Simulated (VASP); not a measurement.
A run of VASP 6.6.1 is set up as follows.

INCAR

```
PREC     = Accurate       # precision mode
ENCUT    = 520            # plane-wave cutoff, eV
EDIFF    = 1E-7           # SCF threshold, eV
ISMEAR   = 0              # smearing method
SIGMA    = 0.1            # smearing width, eV
LREAL    = False          # projectors in reciprocal space
LASPH    = True           # aspherical terms in the spheres
NELM     = 60             # most SCF steps
ALGO     = Normal         # electronic algorithm
ISIF     = 2              # what is computed and relaxed
LWAVE    = False          # write WAVECAR
LCHARG   = True           # write CHGCAR
GGA      = PE             # functional
LELF     = True           # ELF
LVHAR    = True         
NBANDS   = 23             # bands
```

Contents of KPOINTS:

```
Automatic mesh
0
Gamma
  6 6 4
```

File POSCAR:

```
CsSe
1.0
    4.7785742077      0.0000000000      0.0000000000
   -2.3892871038      4.1383666578      0.0000000000
    0.0000000000      0.0000000000      9.7450606927
Cs Se
2 2
Direct
    0.0000000000      0.0000000000      0.4103217696
    0.0000000000      0.0000000000      0.9103217696
    0.6666666667      0.3333333333      0.1603260376
    0.3333333333      0.6666666667      0.6603260376
```

Potentials or basis: VASP PAW PBE potentials, release 64 (Cs_sv, Se).

Launch:

```sh
$ cat potpaw_PBE.64/Cs_sv/POTCAR potpaw_PBE.64/Se/POTCAR > POTCAR
$ mpirun -np 1 vasp_std > vasp.out
```

**Question.** What does it give for the band gap on the k mesh?

**Answer.** Zero (bands 15 and 16 overlap by 0.40 eV).

**Question.** What does it give for the pressure?

**Answer.** 0.0 GPa.

Caveat: spin-orbit coupling is left out, which moves the levels of the heavy elements.

Time and hardware: the PBE single point behind this (4 atoms in its input) took 56 s on one MPI rank of AMD EPYC 9R45 (Zen 5). The host was shared with other jobs, which can slow a run.
